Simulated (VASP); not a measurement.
Runs of VASP 6.6.1 on K. The structure is that of space group P6_3/mmc (No. 194), or close to it. The cells are those of the table. This isn't the form of K at room conditions, which is bcc.

```csv
task,cell,k mesh,cutoff (eV),gap on the mesh (eV),pressure (GPa)
relaxation of cell and atoms,"relaxed from a = 4.655, b = 4.655, c = 7.602 Å, angles 90.0, 90.0, 120.0°, 2 atoms",8 × 8 × 4,600,none,0.0
single point,"a = 4.839, b = 4.839, c = 7.893 Å, angles 90.0, 90.0, 120.0°, 2 atoms",9 × 9 × 5,520,none,0.0
single point,"a = 4.707, b = 4.707, c = 7.677 Å, angles 90.0, 90.0, 120.0°, 2 atoms",9 × 9 × 5,520,none,(a)
single point,"a = 4.839, b = 4.839, c = 7.893 Å, angles 90.0, 90.0, 120.0°, 2 atoms",8 × 8 × 4,520,none,0.0
single point,"a = 5.026, b = 5.026, c = 8.197 Å, angles 90.0, 90.0, 120.0°, 2 atoms",9 × 9 × 5,520,none,-0.3
```

Alike in all rows: level revPBE; potentials or basis VASP PAW PBE potentials, release 64 (K_sv); no spin polarisation; smearing fermi-dirac 0.1 eV.

Task: Estimate the missing entries.

Result: (a) 0.3.

Caveats: the PAW data sets were made with another functional, which shifts forces and pressure a little.

A gap of «none» marks levels without a gap at the run's occupations.

Wall times with 2 atoms in the input: revPBE single point (4 runs), 23 to 39 s each; revPBE cell relaxation, 1.8 min. They ran on one MPI rank of Intel Xeon 6975P-C (Granite Rapids). Launch command: `mpirun -np 1 vasp_std > vasp.out`. Each time covers all that its run computed. The hosts were shared with other jobs.
